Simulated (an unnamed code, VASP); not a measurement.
## Ru: VASP beside the unnamed code

POSCAR

```
Ru
1.0
    4.2469224303      0.0000000000      0.0000000000
   -2.1234612151      3.6779427125      0.0000000000
    0.0000000000      0.0000000000      2.6033634498
Ru
3
Direct
    0.0000000000      0.0000000000      0.0000000000
    0.3333333333      0.6666666667      0.5000000000
    0.6666666667      0.3333333333      0.5000000000
```

Contents of INCAR.step1:

```
PREC = Accurate ; ENCUT = 600
ISMEAR = -1 ; SIGMA = 0.1
LREAL = False ; LASPH = True
NELM = 100 ; GGA = PE
ALGO = Normal ; EDIFF = 1E-4
LWAVE = True ; LCHARG = False
```

The input INCAR.step2:

```
PREC = Accurate ; ENCUT = 600
EDIFF = 1E-7 ; ISMEAR = -1
SIGMA = 0.1 ; LREAL = False
LASPH = True ; NELM = 100
ALGO = Normal ; ISIF = 3
LWAVE = False ; LCHARG = False
METAGGA = R2SCAN ; LMIXTAU = True
IBRION = 2 ; NSW = 80
EDIFFG = -0.01 ; ISTART = 1
```

The input KPOINTS:

```
Automatic mesh
0
Gamma
  9 9 12
```

Input for the unnamed code:

```yaml
crystal:
  lattice:
    - [4.2469224303, 0.0, 0.0]
    - [-2.1234612151, 3.6779427125, 0.0]
    - [0.0, 0.0, 2.6033634498]
  atoms:
    - { symbol: Ru, position: [0.0, 0.0, 0.0] }
    - { symbol: Ru, position: [0.3333333333, 0.6666666667, 0.5] }
    - { symbol: Ru, position: [0.6666666667, 0.3333333333, 0.5] }
hamiltonian:
  xc: r2scan
  pseudopotentials:
    kind: paw
    paw:
      Ru: "pseudopotentials/Ru.paw"
basis:
  ecutwfc: 500
  fft_grid_basis: typed
kpoints:
  mp_grid: { grid: [9, 9, 12], shift: [0, 0, 0] }
magnetization:
  spin_polarized: false
scf:
  occupations: { method: fermi_dirac, width: 0.1 }
relax:
  max_steps: 60
  f_tol: 0.01
  cell: {}
```

Alike in both runs: task relaxation of cell and atoms; functional r2SCAN; k mesh 9 × 9 × 12; occupations fermi-dirac, width 0.1 eV; no spin polarisation.

```csv
,VASP,unnamed code
version,VASP 6.6.1,unnamed code
potentials or method,"VASP PAW PBE potentials, release 64 (Ru_pv)","plane waves (500 eV) with PAW, scalar-relativistic"
plane-wave cutoff (eV),600,500
valence electrons in the cell,42,48
```

|  | VASP | unnamed code | unnamed code less VASP |
| --- | --- | --- | --- |
| relaxed volume (Å³/atom) | 13.89 | 13.83 | -0.063 |
| relaxed length of the cell vector where the two differ most in proportion (Å) | 4.247 | 4.240 | -0.0068 |

VASP's potentials were made for PBE, not for r2SCAN. VASP's potentials hold 42 valence electrons a cell and the unnamed code's 48, so a difference there can come from the potentials and not from the codes.

Cost of the runs:

|  | VASP | unnamed code |
| --- | --- | --- |
| wall time | not given | 91 s |
| run on | 1 core | 1 thread |
| processor | Intel Xeon 6975P-C (Granite Rapids) | Intel Xeon Platinum 8259CL (Skylake/Cascade Lake) |
| launch command | `mpirun -np 1 vasp_std > vasp.out` | `dft run input.yaml --threads 1 --pin off --max-ram 3584MiB --backend cpu --events-out ev --progress --plain --runs-dir out` |

Each run was timed once on a shared host, so it is rough. The unnamed code's time covers its whole relaxation, of 6 steps. The unnamed code was a development build.
